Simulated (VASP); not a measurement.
# AlAs (F-43m) in VASP: vibrations by perturbation theory with LDA

Aim: the vibrations by perturbation theory of AlAs with LDA.

Everything below comes from runs of VASP 6.6.1. Logs are shortened: lines on timing, memory, paths and dates and some standing lists are left out, and cuts for length are marked.

### Step 1. The cell of the first run

The structure is cubic, space group F-43m (No. 216). Conventional cell: a = 5.629 Å, b = 5.629 Å, c = 5.629 Å, α = 90.00°, β = 90.00°, γ = 90.00°. Al (site symmetry -43m) has 4 As at 2.44 Å within 3.2 Å. As (site symmetry -43m) has 4 Al at 2.44 Å within 3.2 Å.

### Step 2. Vibrations by perturbation theory, LDA

File INCAR:

```
PREC = Accurate ; ENCUT = 510
EDIFF = 1E-8 ; ISMEAR = 0
SIGMA = 0.01 ; LREAL = F
LASPH = T ; NELM = 120
ALGO = Normal ; ISIF = 2
LWAVE = F ; LCHARG = F
GGA = CA ; IBRION = 8
NSW = 1 ; LEPSILON = T
GGA_COMPAT = F
```

File KPOINTS:

```
Automatic mesh
0
Gamma
  8 8 8
```

File POSCAR:

```
AlAs
1.0
    0.0000000000      2.8143920090      2.8143920090
    2.8143920090      0.0000000000      2.8143920090
    2.8143920090      2.8143920090      0.0000000000
Al As
1 1
Direct
    0.0000000000      0.0000000000      0.0000000000
    0.2500000000      0.2500000000      0.2500000000
```

Potentials or basis: VASP PAW LDA potentials, release 64 (Al, As_d).

Run with:

```sh
cat potpaw_LDA.64/Al/POTCAR potpaw_LDA.64/As_d/POTCAR > POTCAR
mpirun -np 1 vasp_std > vasp.out
```

OUTCAR:

```text
PREC = Accurate
   ENCUT = 510
   EDIFF = 1E-8
   ISMEAR = 0
   LREAL = F
   LASPH = T
   NELM = 120
   ISIF = 2
   GGA = CA
   IBRION = 8
   NSW = 1
   LEPSILON = T

 ion  position               nearest neighbor table
   1  0.000  0.000  0.000-   2 2.44   2 2.44   2 2.44   2 2.44
   2  0.250  0.250  0.250-   1 2.44   1 2.44   1 2.44   1 2.44

  LATTYP: Found a face centered cubic cell.
 ALAT       =     5.6287840180

  Lattice vectors:

 A1 = (   0.0000000000,   2.8143920090,   2.8143920090)
 A2 = (   2.8143920090,   0.0000000000,   2.8143920090)
 A3 = (   2.8143920090,   2.8143920090,   0.0000000000)

Analysis of symmetry for initial positions (statically):
=====================================================================
 Subroutine PRICEL returns:
 Original cell was already a primitive cell.

 Routine SETGRP: Setting up the symmetry group for a
 face centered cubic supercell.

 Subroutine GETGRP returns: Found 24 space group operations
 (whereof 24 operations were pure point group operations)
 out of a pool of 48 trial point group operations.

The static configuration has the point symmetry T_d .

Analysis of symmetry for dynamics (positions and initial velocities):
=====================================================================
 Subroutine PRICEL returns:
 Original cell was already a primitive cell.

 Routine SETGRP: Setting up the symmetry group for a
 face centered cubic supercell.

 Subroutine GETGRP returns: Found 24 space group operations
 (whereof 24 operations were pure point group operations)
 out of a pool of 48 trial point group operations.

The dynamic configuration has the point symmetry T_d .

 Subroutine INISYM returns: Found 24 space group operations
 (whereof 24 operations are pure point group operations),
 and found     1 'primitive' translations

----------------------------------------------------------------------------------------

                                     Primitive cell

  volume of cell :      44.5845

  direct lattice vectors                    reciprocal lattice vectors
     0.000000000  2.814392009  2.814392009    -0.177658265  0.177658265  0.177658265
     2.814392009  0.000000000  2.814392009     0.177658265 -0.177658265  0.177658265
     2.814392009  2.814392009  0.000000000     0.177658265  0.177658265 -0.177658265

  length of vectors
     3.980151349  3.980151349  3.980151349     0.307713141  0.307713141  0.307713141

  position of ions in fractional coordinates (direct lattice)
     0.000000000  0.000000000  0.000000000
     0.250000000  0.250000000  0.250000000

  ion indices of the primitive-cell ions
   primitive index   ion index
                 1           1
                 2           2

----------------------------------------------------------------------------------------

 KPOINTS: Automatic mesh

Automatic generation of k-mesh.
 Grid dimensions read from file:
 generate k-points for:    8    8    8

 Generating k-lattice:

  Cartesian coordinates                     Fractional coordinates (reciprocal lattice)
    -0.022207283  0.022207283  0.022207283     0.125000000  0.000000000  0.000000000
     0.022207283 -0.022207283  0.022207283     0.000000000  0.125000000  0.000000000
     0.022207283  0.022207283 -0.022207283     0.000000000  0.000000000  0.125000000

  Length of vectors
     0.038464143  0.038464143  0.038464143

  Shift w.r.t. Gamma in fractional coordinates (k-lattice)
     0.000000000  0.000000000  0.000000000

 Subroutine IBZKPT returns following result:
 ===========================================

 Found     29 irreducible k-points:

 Following reciprocal coordinates:
            Coordinates               Weight
  0.000000  0.000000  0.000000      1.000000
[... 488 lines left out ...]
  energy-cutoff  :      510.00
  volume of cell :       44.58
      direct lattice vectors                 reciprocal lattice vectors
     0.000000000  2.814392009  2.814392009    -0.177658265  0.177658265  0.177658265
     2.814392009  0.000000000  2.814392009     0.177658265 -0.177658265  0.177658265
     2.814392009  2.814392009  0.000000000     0.177658265  0.177658265 -0.177658265

 POSITION                                       TOTAL-FORCE (eV/Angst)
 -----------------------------------------------------------------------------------
      0.00000      0.00000      0.00000        -0.000000      0.000000      0.000000
      1.40720      1.40720      1.40720         0.000000     -0.000000     -0.000000
 -----------------------------------------------------------------------------------
    total drift:                               -0.000000     -0.000000     -0.000000

  FREE ENERGIE OF THE ION-ELECTRON SYSTEM (eV)
  ---------------------------------------------------
  free  energy   TOTEN  =       -10.5287318758 eV

  energy  without entropy=      -10.5287318758  energy(sigma->0) =      -10.52873188

 HEAD OF MICROSCOPIC STATIC DIELECTRIC TENSOR (INDEPENDENT PARTICLE, excluding Hartree and local field effects)
 ------------------------------------------------------
          10.723192     0.000000    -0.000000
          -0.000000    10.723192     0.000000
           0.000000     0.000000    10.723192
 ------------------------------------------------------

 Free energy of the ion-electron system (eV)
  ---------------------------------------------------
  ---------------------------------------------------
  free energy    TOTEN  =        -1.18496066 eV

  energy without entropy =       -1.18496066

------------------------ aborting loop because EDIFF is reached ----------------------------------------

--------------------------------------- Ionic step        2  -------------------------------------------

------------------------ aborting loop because EDIFF is reached ----------------------------------------

--------------------------------------- Ionic step        3  -------------------------------------------

------------------------ aborting loop because EDIFF is reached ----------------------------------------

 PIEZOELECTRIC TENSOR FIELD DIRECTION 3  (e Angst)
 -----------------------------------------------------------------------------
     0.00016 -2.12798  0.00000           (  0.00000  0.05516  0.00000)
    -2.12798  0.00016  0.00000           (  0.05516  0.00000  0.00000)
     0.00000  0.00000 -0.00170           (  0.00000  0.00000  0.00000)

 PIEZOELECTRIC TENSOR FIELD DIRECTION 3  (C/m^2)
 -----------------------------------------------------------------------------
     0.00006 -0.76471  0.00000
    -0.76471  0.00006  0.00000
     0.00000  0.00000 -0.00061

--------------------------------------- Ionic step        4  -------------------------------------------

------------------------ aborting loop because EDIFF is reached ----------------------------------------

[... ionic steps 5 to 6 ...]

--------------------------------------- Ionic step        7  -------------------------------------------

 Free energy of the ion-electron system (eV)
  ---------------------------------------------------
  ---------------------------------------------------
  free energy    TOTEN  =        -0.11689692 eV

  energy without entropy =       -0.11689692

------------------------ aborting loop because EDIFF is reached ----------------------------------------

 INTERNAL STRAIN TENSOR  FOR ION    2  DIRECTION 1   (eV/Angst):
 -----------------------------------------------------------------------------
     0.00561  0.00000  0.00000
     0.00000 -0.00053 -7.55570
     0.00000 -7.55570 -0.00053

 MACROSCOPIC STATIC DIELECTRIC TENSOR (including local field effects in DFT)
 ------------------------------------------------------
           9.962448     0.000000    -0.000000
          -0.000000     9.962448     0.000000
          -0.000000     0.000000     9.962448
 ------------------------------------------------------

 PIEZOELECTRIC TENSOR (including local field effects)  for field in x, y, z        (e  Angst)
          XX          YY          ZZ          XY          YZ          ZX
  --------------------------------------------------------------------------------
  x    -0.00000     0.00000    -0.00000     0.00000    -2.13348     0.00000
  y    -0.00000    -0.00000    -0.00000     0.00000     0.00000    -2.13348
  z     0.00000     0.00000    -0.00000    -2.13348     0.00000     0.00000

 PIEZOELECTRIC TENSOR (including local field effects)  for field in x, y, z        (C/m^2)
          XX          YY          ZZ          XY          YZ          ZX
  --------------------------------------------------------------------------------
  x    -0.00000     0.00000    -0.00000     0.00000    -0.76668     0.00000
  y    -0.00000    -0.00000    -0.00000     0.00000     0.00000    -0.76668
  z     0.00000     0.00000    -0.00000    -0.76668     0.00000     0.00000

 BORN EFFECTIVE CHARGES (including local field effects) (in |e|, cummulative output)
 ---------------------------------------------------------------------------------
 ion    1
    1     2.16438     0.00000    -0.00000
    2     0.00000     2.16438     0.00000
    3     0.00000    -0.00000     2.16438
 ion    2
    1    -2.16438    -0.00000     0.00000
    2    -0.00000    -2.16438    -0.00000
    3    -0.00000     0.00000    -2.16438

 INTERNAL STRAIN TENSOR FOR ION    2 for displacements in x,y,z  (eV/Angst):
          X           Y           Z          XY          YZ          ZX
  --------------------------------------------------------------------------------
  x     0.00000    -0.00000    -0.00000     0.00000    -7.55570     0.00000
  y     0.00000    -0.00000     0.00000     0.00000     0.00000    -7.55570
  z    -0.00000    -0.00000     0.00000    -7.55570     0.00000     0.00000

 SECOND DERIVATIVES (NOT SYMMETRIZED)
 ------------------------------------
               1X          1Y          1Z          2X          2Y          2Z
  1X    -9.414968    0.000000    0.000000    9.414968    0.000000    0.000000
  1Y     0.000000   -9.414968    0.000000    0.000000    9.414968    0.000000
  1Z     0.000000    0.000000   -9.414968    0.000000    0.000000    9.414968
  2X     9.509215    0.000000    0.000000   -9.509215    0.000000    0.000000
  2Y     0.000000    9.509215    0.000000    0.000000   -9.509215    0.000000
  2Z     0.000000    0.000000    9.509215    0.000000    0.000000   -9.509215

 Eigenvectors and eigenvalues of the dynamical matrix
 ----------------------------------------------------

   1 f  =   10.784394 THz    67.760348 2PiTHz  359.728674 cm-1    44.600651 meV
             X         Y         Z           dx          dy          dz
      0.000000  0.000000  0.000000     0.000000    0.856319    0.000000
      1.407196  1.407196  1.407196     0.000000   -0.516447    0.000000
[... 21 lines left out ...]
   6 f/i=    0.023753 THz     0.149242 2PiTHz    0.792302 cm-1     0.098233 meV
             X         Y         Z           dx          dy          dz
      0.000000  0.000000  0.000000     0.000000    0.000000   -0.516447
      1.407196  1.407196  1.407196     0.000000    0.000000   -0.856319

--------------------------------------------------------------------------------------------------------

 MACROSCOPIC STATIC DIELECTRIC TENSOR IONIC CONTRIBUTION
 ------------------------------------------------------
           2.009359     0.000000     0.000000
           0.000000     2.009359     0.000000
           0.000000     0.000000     2.009359
 ------------------------------------------------------

 ELASTIC MODULI CONTR FROM IONIC RELAXATION (kBar)
 Direction    XX          YY          ZZ          XY          YZ          ZX
 --------------------------------------------------------------------------------
 XX          -0.0000      0.0000      0.0000     -0.0000      0.0000      0.0000
 YY           0.0000     -0.0000      0.0000     -0.0000     -0.0000     -0.0000
 ZZ           0.0000      0.0000     -0.0000      0.0000     -0.0000      0.0000
 XY          -0.0000     -0.0000      0.0000   -213.4153      0.0000      0.0000
 YZ           0.0000     -0.0000     -0.0000      0.0000   -213.4153      0.0000
 ZX           0.0000     -0.0000      0.0000      0.0000      0.0000   -213.4153
 --------------------------------------------------------------------------------

 PIEZOELECTRIC TENSOR IONIC CONTR  for field in x, y, z        (C/m^2)
          XX          YY          ZZ          XY          YZ          ZX
  --------------------------------------------------------------------------------
  x    -0.00000     0.00000     0.00000    -0.00000     0.61619     0.00000
  y    -0.00000     0.00000    -0.00000     0.00000     0.00000     0.61619
  z     0.00000     0.00000    -0.00000     0.61619     0.00000    -0.00000
```

Run time: 6.9 min. Hardware: 1 thread of AMD EPYC 9R45 (Zen 5), shared host; peak memory 0.25 GiB.

What came out:

```
Electronic dielectric tensor (diagonal)                 : 9.96
Born charges (mean of the diagonal)                     : Al +2.16; As -2.16 e
Highest phonon frequency at Γ, LO-TO splitting left out : 360 cm⁻¹
```

Phonon frequencies in cm⁻¹ (negative: imaginary):
```tsv
q point	frequencies
(0.000, 0.000, 0.000)	-1 -1 -1 360 360 360
```

Electronic dielectric tensor:
```
9.96 0.00 0.00
0.00 9.96 0.00
0.00 0.00 9.96
```

Born effective charge tensors (e):
atom 1, Al
```
2.16 0.00 0.00
0.00 2.16 0.00
0.00 0.00 2.16
```
atom 2, As
```
-2.16  0.00  0.00
 0.00 -2.16  0.00
 0.00  0.00 -2.16
```
